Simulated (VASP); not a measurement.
# CdSe (F-43m) in VASP: a series of runs

The runs below take CdSe through relaxation of cell and atoms, single point, with PBE.

Program: VASP 6.6.1. These are calculated values, not measurements. Logs are shortened: lines on timing, memory, paths and dates and some standing lists are left out, and cuts for length are marked.

## (1) The cell of the first run

It takes space group F-43m (No. 216, cubic). Conventional cell: a = 6.050 Å, b = 6.050 Å, c = 6.050 Å, α = 90.00°, β = 90.00°, γ = 90.00°. Cd (site symmetry -43m) has 4 Se at 2.62 Å within 3.5 Å. Se (site symmetry -43m) has 4 Cd at 2.62 Å within 3.5 Å.

## (2) Relaxation of cell and atoms, PBE

File INCAR:

```
PREC = Accurate
ENCUT = 500
EDIFF = 1E-7
ISMEAR = 0
SIGMA = 0.02
LREAL = False
LASPH = True
NELM = 120
ALGO = Normal
ISIF = 3
LWAVE = False
LCHARG = False
GGA = PE
IBRION = 2
NSW = 100
EDIFFG = -0.002
GGA_COMPAT = False
NELMIN = 4
```

File KPOINTS:

```
regular mesh
0
Gamma
  8 8 8
```

File POSCAR:

```
CdSe
1.0
    0.0000000000      3.0250000000      3.0250000000
    3.0250000000      0.0000000000      3.0250000000
    3.0250000000      3.0250000000      0.0000000000
Cd Se
1 1
Direct
    0.0000000000      0.0000000000      0.0000000000
    0.2500000000      0.2500000000      0.2500000000
```

Potentials or basis: VASP PAW PBE potentials, release 64 (Cd, Se).

Launch:

```console
$ cat potpaw_PBE.64/Cd/POTCAR potpaw_PBE.64/Se/POTCAR > POTCAR
$ mpirun -np 1 vasp_std > vasp.out
```

OUTCAR:

```text
PREC = Accurate
   ENCUT = 500
   EDIFF = 1E-7
   ISMEAR = 0
   LREAL = False
   LASPH = True
   NELM = 120
   ISIF = 3
   GGA = PE
   IBRION = 2
   NSW = 100
   EDIFFG = -0.002
   NELMIN = 4

 ion  position               nearest neighbor table
   1  0.000  0.000  0.000-   2 2.62   2 2.62   2 2.62   2 2.62
   2  0.250  0.250  0.250-   1 2.62   1 2.62   1 2.62   1 2.62

  LATTYP: Found a face centered cubic cell.
 ALAT       =     6.0500000000

  Lattice vectors:

 A1 = (   0.0000000000,   3.0250000000,   3.0250000000)
 A2 = (   3.0250000000,   0.0000000000,   3.0250000000)
 A3 = (   3.0250000000,   3.0250000000,   0.0000000000)

Analysis of symmetry for initial positions (statically):
=====================================================================
 Subroutine PRICEL returns:
 Original cell was already a primitive cell.

 Routine SETGRP: Setting up the symmetry group for a
 face centered cubic supercell.

 Subroutine GETGRP returns: Found 24 space group operations
 (whereof 24 operations were pure point group operations)
 out of a pool of 48 trial point group operations.

The static configuration has the point symmetry T_d .

Analysis of symmetry for dynamics (positions and initial velocities):
=====================================================================
 Subroutine PRICEL returns:
 Original cell was already a primitive cell.

 Routine SETGRP: Setting up the symmetry group for a
 face centered cubic supercell.

 Subroutine GETGRP returns: Found 24 space group operations
 (whereof 24 operations were pure point group operations)
 out of a pool of 48 trial point group operations.

The dynamic configuration has the point symmetry T_d .

 Subroutine INISYM returns: Found 24 space group operations
 (whereof 24 operations are pure point group operations),
 and found     1 'primitive' translations

----------------------------------------------------------------------------------------

                                     Primitive cell

  volume of cell :      55.3613

  direct lattice vectors                    reciprocal lattice vectors
     0.000000000  3.025000000  3.025000000    -0.165289256  0.165289256  0.165289256
     3.025000000  0.000000000  3.025000000     0.165289256 -0.165289256  0.165289256
     3.025000000  3.025000000  0.000000000     0.165289256  0.165289256 -0.165289256

  length of vectors
     4.277996026  4.277996026  4.277996026     0.286289390  0.286289390  0.286289390

  position of ions in fractional coordinates (direct lattice)
     0.000000000  0.000000000  0.000000000
     0.250000000  0.250000000  0.250000000

  ion indices of the primitive-cell ions
   primitive index   ion index
                 1           1
                 2           2

----------------------------------------------------------------------------------------

 KPOINTS: regular mesh

Automatic generation of k-mesh.
 Grid dimensions read from file:
 generate k-points for:    8    8    8

 Generating k-lattice:

  Cartesian coordinates                     Fractional coordinates (reciprocal lattice)
    -0.020661157  0.020661157  0.020661157     0.125000000  0.000000000  0.000000000
     0.020661157 -0.020661157  0.020661157     0.000000000  0.125000000  0.000000000
     0.020661157  0.020661157 -0.020661157     0.000000000  0.000000000  0.125000000

  Length of vectors
     0.035786174  0.035786174  0.035786174

  Shift w.r.t. Gamma in fractional coordinates (k-lattice)
     0.000000000  0.000000000  0.000000000

 Subroutine IBZKPT returns following result:
 ===========================================

 Found     29 irreducible k-points:

 Following reciprocal coordinates:
            Coordinates               Weight
  0.000000  0.000000  0.000000      1.000000
  0.125000  0.000000  0.000000      8.000000
  0.250000  0.000000  0.000000      8.000000
  0.375000  0.000000  0.000000      8.000000
  0.500000  0.000000  0.000000      4.000000
  0.125000  0.125000  0.000000      6.000000
[... 16 lines left out ...]
  0.500000  0.250000  0.125000     48.000000
 -0.375000  0.250000  0.125000     24.000000
 [... further k-points ...]
   k-points           NKPTS =     29   k-points in BZ     NKDIM =     29   number of bands    NBANDS=     13
   number of dos      NEDOS =    301   number of ions     NIONS =      2
   total plane-waves  NPLWV =  32768
   dimension x,y,z NGX =    32 NGY =   32 NGZ =   32
   dimension x,y,z NGXF=    64 NGYF=   64 NGZF=   64
   ions per type =               1   1
   NGX,Y,Z   is equivalent  to a cutoff of  12.44, 12.44, 12.44 a.u.
   NGXF,Y,Z  is equivalent  to a cutoff of  24.87, 24.87, 24.87 a.u.
 SYSTEM =  unknown system
   PREC   = accura    normal or accurate (medium, high low for compatibility)
   ISTART =      0    job   : 0-new  1-cont  2-samecut
   ICHARG =      2    charge: 1-file 2-atom 10-const
   ISPIN  =      1    spin polarized calculation?
   LNONCOLLINEAR =      F non collinear calculations
   LSORBIT =      F    spin-orbit coupling
   LASPH  =      T    aspherical Exc in radial PAW
   ENCUT  =  500.0 eV  36.75 Ry    6.06 a.u.   7.80  7.80  7.80*2*pi/ulx,y,z
   NELM   =    120;   NELMIN=  4; NELMDL= -5     # of ELM steps
   EDIFF  = 0.1E-06   stopping-criterion for ELM
   LREAL  =      F    real-space projection
   EDIFFG = -.2E-02   stopping-criterion for IOM
   NSW    =    100    number of steps for IOM
   IBRION =      2    ionic relax: 0-MD 1-quasi-New 2-CG
   NFREE  =      1    steps in history (QN), initial steepest desc. (CG)
   ISIF   =      3    stress and relaxation
   ISYM   =      2    0-nonsym 1-usesym 2-fastsym
   POTIM  = 0.5000    time-step for ionic-motion
   TEBEG  =    0.0;   TEEND  =   0.0 temperature during run
   PSTRESS=    0.0 pullay stress
   NELECT =      18.0000    total number of electrons
   NUPDOWN=      -1.0000    fix difference up-down
   EMIN   =  10.00;   EMAX   =-10.00  energy-range for DOS
   EFERMI =   0.00;   METHOD = LEGACY
   ISMEAR =     0;   SIGMA  =   0.02  broadening in eV -4-tet -1-fermi 0-gaus
   EFERMI_NEDOS =   21; number of points for ismear=-14 and -15
   IALGO  =     38    algorithm
   IMIX   =      4    mixing-type and parameters
     AMIX     =   0.40;   BMIX     =  1.00
     AMIX_MAG =   1.60;   BMIX_MAG =  1.00
  volume/ion in A,a.u.               =      27.68       186.80
  Fermi-wavevector in a.u.,A,eV,Ry     =   1.125720  2.127302 17.241915  1.267245
  Thomas-Fermi vector in A             =   2.262398
   LORBIT       =      0    0 simple, 1 ext, 2 COOP (PROOUT), +10 PAW based schemes
   GGA     = PE    functional components
   LHFCALC =     F    Hartree Fock is set to
   AEXX    =    0.0000 exact exchange contribution
   IVDW    =     0    specifies the selected vdW correction
   LEPSILON=     F    determine dielectric tensor
   LRPA    =     F    only Hartree local field effects (RPA)
 conjugate gradient relaxation of ions
 non-spin polarized calculation
 Gauss-broadening in eV      SIGMA  =   0.02
  energy-cutoff  :      500.00
  volume of cell :       55.36
 maximum number of plane-waves:      1424
   NGX = 15   NGY = 15   NGZ = 15

--------------------------------------- Ionic step        1  -------------------------------------------

 number of electron      17.9999996 magnetization

 Free energy of the ion-electron system (eV)
  ---------------------------------------------------
  ext. energy  EPLUGINS =         0.00000000
  ---------------------------------------------------
  free energy    TOTEN  =        -5.44632659 eV

  energy without entropy =       -5.44632659  energy(sigma->0) =       -5.44632659

------------------------ aborting loop because EDIFF is reached ----------------------------------------

  FORCE on cell =-STRESS in cart. coord.  units (eV):
  Direction    XX          YY          ZZ          XY          YZ          ZX
  --------------------------------------------------------------------------------------
  -------------------------------------------------------------------------------------
  Total        1.4252798      1.4252798      1.4252798      0.0000000      0.0000000      0.0000000
  in kB       41.2481614     41.2481614     41.2481614      0.0000000      0.0000000      0.0000000
  external PRESSURE =      41.2481614 kB  Pullay stress =       0.0000000 kB
[... 129 lines left out ...]
  energy  without entropy=       -5.4988864925  energy(sigma->0) =       -5.49888649

--------------------------------------- Ionic step        5  -------------------------------------------

 number of electron      18.0000006 magnetization

 Free energy of the ion-electron system (eV)
  ---------------------------------------------------
  ext. energy  EPLUGINS =         0.00000000
  ---------------------------------------------------
  free energy    TOTEN  =        -5.49890025 eV

  energy without entropy =       -5.49890025  energy(sigma->0) =       -5.49890025

 E-fermi :   0.5847     XC(G=0):  -8.6150

 val. band max:        0.4834236051   @ k =   0.0000   0.0000   0.0000
 cond. band min:       0.9674816706   @ k =   0.0000   0.0000   0.0000
 fundamental gap:      0.4840580655
 Fermi energy:         0.5847294916

 k-point     1 :       0.0000    0.0000    0.0000
  band No.  band energies     occupation
      1     -11.7914      2.00000
      2      -7.2678      2.00000
      3      -7.2678      2.00000
      4      -7.2678      2.00000
      5      -6.9545      2.00000
      6      -6.9545      2.00000
      7       0.4834      2.00000
      8       0.4834      2.00000
      9       0.4834      2.00000
     10       0.9675      0.00000
     11       6.4106      0.00000
     12       6.4106      0.00000
     13       6.4106      0.00000
[... 353 lines left out ...]
 k-point    24 :      -0.3750    0.2500    0.1250
  band No.  band energies     occupation
      1     -11.4193      2.00000
      2      -7.1572      2.00000
      3      -7.1373      2.00000
      4      -6.9694      2.00000
      5      -6.9403      2.00000
      6      -6.6291      2.00000
      7      -3.3504      2.00000
      8      -1.3116      2.00000
      9      -0.6076      2.00000
     10       4.1845      0.00000
     11       5.9700      0.00000
     12       7.1797      0.00000
     13       8.3344      0.00000

 [... further k-points ...]

------------------------ aborting loop because EDIFF is reached ----------------------------------------

  FORCE on cell =-STRESS in cart. coord.  units (eV):
  Direction    XX          YY          ZZ          XY          YZ          ZX
  --------------------------------------------------------------------------------------
  -------------------------------------------------------------------------------------
  Total        0.0030832      0.0030832      0.0030832     -0.0000000     -0.0000000     -0.0000000
  in kB        0.0826961      0.0826961      0.0826961     -0.0000000     -0.0000000     -0.0000000
  external PRESSURE =       0.0826961 kB  Pullay stress =       0.0000000 kB
[... 17 lines left out ...]
  FREE ENERGIE OF THE ION-ELECTRON SYSTEM (eV)
  ---------------------------------------------------
  free  energy   TOTEN  =        -5.4989002482 eV

  energy  without entropy=       -5.4989002482  energy(sigma->0) =       -5.49890025

 reached required accuracy - stopping structural energy minimisation
```

It used 89 s of CPU time on 1 thread of Intel(R) Xeon(R) Processor (Emerald Rapids), on a shared host.

Results:

```
Free energy                           : -5.4989 eV
Relaxed volume                        : 29.87 Å³/atom
Relaxed cell                          : a = 4.388 Å, b = 4.388 Å, c = 4.388 Å, α = 60.00°, β = 60.00°, γ = 60.00°
Space group after relaxing (to 0.1 Å) : F-43m (No. 216)
Energy gained by relaxing             : 26.3 meV/atom
Ionic steps                           : 5
Pressure after relaxing               : 0.0 GPa
Band gap on the k mesh                : 0.48 eV
```

Step by step:
```
step  energy change (eV)  largest force (eV/Å)  pressure (GPa)  volume (Å³)
   1              0.0000                0.0000            4.12        55.36
   2             -0.0472                0.0000           -1.09        61.27
   3             -0.0526                0.0000            0.01        59.73
   4             -0.0526                0.0000           -0.05        59.82
   5             -0.0526                0.0000            0.01        59.73
```

Final structure:
```xyz
2
Lattice="0.0000 3.1026 3.1026 3.1026 0.0000 3.1026 3.1026 3.1026 0.0000" Properties=species:S:1:pos:R:3 pbc="T T T"
Cd    0.0000    0.0000    0.0000
Se    1.5513    1.5513    1.5513
```

Caveat: semilocal functionals underestimate gaps, and a narrow one can read as zero.

## (3) Single point, PBE

This run uses another cell than the first one, of 29.74 Å³/atom.

File INCAR:

```
PREC = Accurate
ENCUT = 500
EDIFF = 1E-6
ISMEAR = 0
SIGMA = 0.02
LREAL = F
LASPH = T
NELM = 120
ALGO = Normal
ISIF = 2
LWAVE = F
LCHARG = F
GGA = PE
NBANDS = 16
GGA_COMPAT = F
```

KPOINTS is that of step 2.

File POSCAR:

```
CdSe
1.0
    0.0000000000      3.0981594174      3.0981594174
    3.0981594174      0.0000000000      3.0981594174
    3.0981594174      3.0981594174      0.0000000000
Cd Se
1 1
Direct
    0.0000000000      0.0000000000      0.0000000000
    0.2500000000      0.2500000000      0.2500000000
```

Potentials or basis: VASP PAW PBE potentials, release 64 (Cd, Se).

Launch:

```console
$ cat potpaw_PBE.64/Cd/POTCAR potpaw_PBE.64/Se/POTCAR > POTCAR
$ mpirun -np 1 vasp_std > vasp.out
```

It took 14 s on 1 thread of Intel Xeon 8481C, shared host; peak memory 0.18 GiB.

Results (log left out):

```yaml
Free_energy: -5.4993 eV
Pressure: 0.2 GPa
Band_gap_on_the_k_mesh: 0.49 eV
```

Levels at points of the mesh, in eV from the valence-band top:
| k point | band 7 | band 8 | band 9 | band 10 | band 11 | band 12 |
| --- | --- | --- | --- | --- | --- | --- |
| (0.00, 0.00, 0.00) | 0.00 | 0.00 | 0.00 | 0.49 | 5.93 | 5.93 |
| (0.50, 0.00, 0.00) | -4.07 | -0.67 | -0.67 | 2.32 | 6.43 | 6.43 |
| (0.50, 0.50, 0.00) | -3.83 | -1.67 | -1.67 | 3.24 | 3.69 | 8.86 |

Caveat: semilocal functionals underestimate gaps, and a narrow one can read as zero.
